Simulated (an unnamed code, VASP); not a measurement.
**Sc: VASP beside the unnamed code**

```
Sc
1.0
     4.97089    0.00000    0.00000
    -2.48545    4.30492    0.00000
     0.00000    0.00000    3.13461
Sc
3
Direct
  0.00000 0.00000 0.00000
  0.33333 0.66667 0.50000
  0.66667 0.33333 0.50000
```

Alike in both runs: functional LDA; k mesh 7 × 7 × 10; occupations fermi-dirac, width 0.1 eV; no spin polarisation.

The unnamed code relaxed the structure, and its values are those at the end. VASP's run is a single point on that final structure, the one shown.

|  | VASP | unnamed code |
| --- | --- | --- |
| version | VASP 6.6.1 | unnamed code |
| potentials or method | VASP PAW LDA potentials, release 64 (Sc_sv), cutoff 520 eV | plane waves (420 eV) with PAW, scalar-relativistic |
| valence electrons in the cell | 33 | 33 |

|  | VASP | unnamed code | unnamed code less VASP |
| --- | --- | --- | --- |
| pressure (GPa) | 0.1 | 0.0 | -0.09 |

LDA's correlation is that of Perdew and Zunger in VASP and of Perdew and Wang (1992) in the unnamed code.
